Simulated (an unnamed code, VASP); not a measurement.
SiO in VASP and in the unnamed code

File POSCAR:

```
SiO
1.0
    2.8069700000      0.0000000000      0.0000000000
    0.0000000000      2.8069700000      0.0000000000
    0.0000000000      0.0000000000      2.8069700000
Si O
1 1
Direct
    0.0000000000      0.0000000000      0.0000000000
    0.5000000000      0.5000000000      0.5000000000
```

Contents of INCAR.step1:

```
PREC = Accurate
ENCUT = 520
EDIFF = 1E-5
ISMEAR = -1
SIGMA = 0.05
LREAL = False
LASPH = True
NELM = 60
ALGO = Normal
ISIF = 2
LWAVE = True
LCHARG = False
NBANDS = 12
GGA = PE
```

INCAR.step2

```
PREC = Accurate
ENCUT = 520
EDIFF = 1E-6
ISMEAR = -1
SIGMA = 0.05
LREAL = False
LASPH = True
NELM = 60
ALGO = Normal
ISIF = 2
LWAVE = False
LCHARG = False
GGA = PS
LHFCALC = True
AEXX = 0.25
HFSCREEN = 0.207
PRECFOCK = Normal
NBANDS = 12
ISTART = 1
```

Contents of KPOINTS:

```
regular mesh
0
Gamma
  5 5 5
```

The input input.yaml:

```yaml
crystal:
  lattice:
    - [2.80697, 0.0, 0.0]
    - [0.0, 2.80697, 0.0]
    - [0.0, 0.0, 2.80697]
  atoms:
    - { symbol: Si, position: [0.0, 0.0, 0.0] }
    - { symbol: O, position: [0.5, 0.5, 0.5] }
hamiltonian:
  xc:
    exchange: hjs_pbesol
    correlation: pbesol
    exx: { coeff: 0.25, omega: 0.207 }
  pseudopotentials: { kind: paw }
kpoints:
  mp_grid: { grid: [5, 5, 5] }
  band_path:
    path:
      - [[0.0, 0.0, 0.0], [0.0, 0.5, 0.0], [0.5, 0.5, 0.0], [0.0, 0.0, 0.0], [0.5, 0.5, 0.5], [0.0, 0.5, 0.0]]
      - [[0.5, 0.5, 0.0], [0.5, 0.5, 0.5]]
    npoints: 4
scf:
  occupations: { method: fermi_dirac, width: 0.05 }
  n_extra_bands: 6
output:
  forces: true
  stress: true
  eigenvalues: true
  fatbands: false
  write_density: true
  write_potential: true
  elf: true
  volumetric_format: npy
```

Alike in both runs: functional PBEsol-based screened hybrid with a share of 0.25 of exact exchange and HFSCREEN = 0.207; k mesh 5 × 5 × 5; occupations fermi-dirac, width 0.05 eV; no spin polarisation.

|  | VASP | unnamed code |
| --- | --- | --- |
| version | VASP 6.6.1 | unnamed code |
| potentials or method | VASP PAW PBE potentials, release 64 (Si, O) | unnamed-code PAW |
| plane-wave cutoff (eV) | 520 | 420 |
| valence electrons in the cell | 10 | 10 |
| task | single point | band structure |

```tsv
	VASP	unnamed code	unnamed code less VASP
pressure (GPa)	-4.7	-4.7	-0.01
```

VASP's potentials were made for PBE, not for PBEsol-based screened hybrid.

The k mesh is coarse, so the values compare programs but aren't converged.

Time and hardware:

- unnamed code: 25 s of wall time on 2 threads of an Arm Neoverse V1, started by `dft run input.yaml --threads 2 --pin off --max-ram 5632MiB --backend cpu --events-out ev --progress --plain --runs-dir out`.

Each run was timed once on a shared host, so it is rough. A time includes anything else that the run computed. The unnamed code was a development build. These times show the scale of the cost.
